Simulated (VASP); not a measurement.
Write the native input for VASP 6.6.1 that does the following.

* Task: single point
* Functional: PBEsol-based screened hybrid with 25 % exact exchange
* Potentials or basis: VASP PAW PBE potentials, release 64 (Pb_d, S)
* Cutoff: 520 eV
* k mesh: 4 × 4 × 4
* Occupations: fermi-dirac, width 0.05 eV
* Spin: no spin polarisation
* Dipole correction: no
* Grid for exact exchange (PRECFOCK): Normal
* Share of exact exchange: 0.25
* Further INCAR settings: ALGO = Normal; EDIFF = 1e-07; NBANDS = 17
* Screening parameter: 0.207 1/Å

PbS:

```
Pb S
1.0
     0.00000    2.90521    2.90521
     2.90521    0.00000    2.90521
     2.90521    2.90521    0.00000
Pb S
1 1
Cartesian
  0.0000 0.0000 0.0000
  2.9052 2.9052 2.9052
```

These files were run (other wordings do the same):

POSCAR

```
PbS
1.0
    0.0000000000      2.9052075019      2.9052075019
    2.9052075019      0.0000000000      2.9052075019
    2.9052075019      2.9052075019      0.0000000000
Pb S
1 1
Direct
    0.0000000000      0.0000000000      0.0000000000
    0.5000000000      0.5000000000      0.5000000000
```

INCAR.step1

```
PREC = Accurate
ENCUT = 520
EDIFF = 1E-5
ISMEAR = -1
SIGMA = 0.05
LREAL = F
LASPH = T
NELM = 100
ALGO = Normal
ISIF = 2
LWAVE = T
GGA = PE
NBANDS = 17
```

INCAR.step2

```
PREC = Accurate
ENCUT = 520
EDIFF = 1E-7
ISMEAR = -1
SIGMA = 0.05
LREAL = F
LASPH = T
NELM = 100
ALGO = Normal
ISIF = 2
LWAVE = F
LCHARG = T
GGA = PS
LHFCALC = T
AEXX = 0.25
HFSCREEN = 0.207
PRECFOCK = Normal
LELF = T
LVHAR = T
ISTART = 1
NBANDS = 17
```

KPOINTS

```
regular mesh
0
Gamma
  4 4 4
```

Potentials or basis: VASP PAW PBE potentials, release 64 (Pb_d, S).

The run is started by

```sh
$ cat potpaw_PBE.64/Pb_d/POTCAR potpaw_PBE.64/S/POTCAR > POTCAR
$ cp INCAR.step1 INCAR
$ mpirun -np 1 vasp_std > vasp.out
$ cp INCAR.step2 INCAR
$ mpirun -np 1 vasp_std > vasp.out
```

It gave:

- Pressure: 3.2 GPa
- Band gap on the k mesh: 0.42 eV

Caveat: the k points lie up to 0.47 Å⁻¹ apart; the PAW data sets were made with another functional, which shifts forces and pressure a little; spin-orbit coupling is left out, which moves the levels of the heavy elements.

Run time: 15 min on 1 thread of Intel(R) Xeon(R) Platinum 8259CL CPU @ 2.50GHz (Skylake/Cascade Lake) (shared host), peak memory 0.28 GiB.
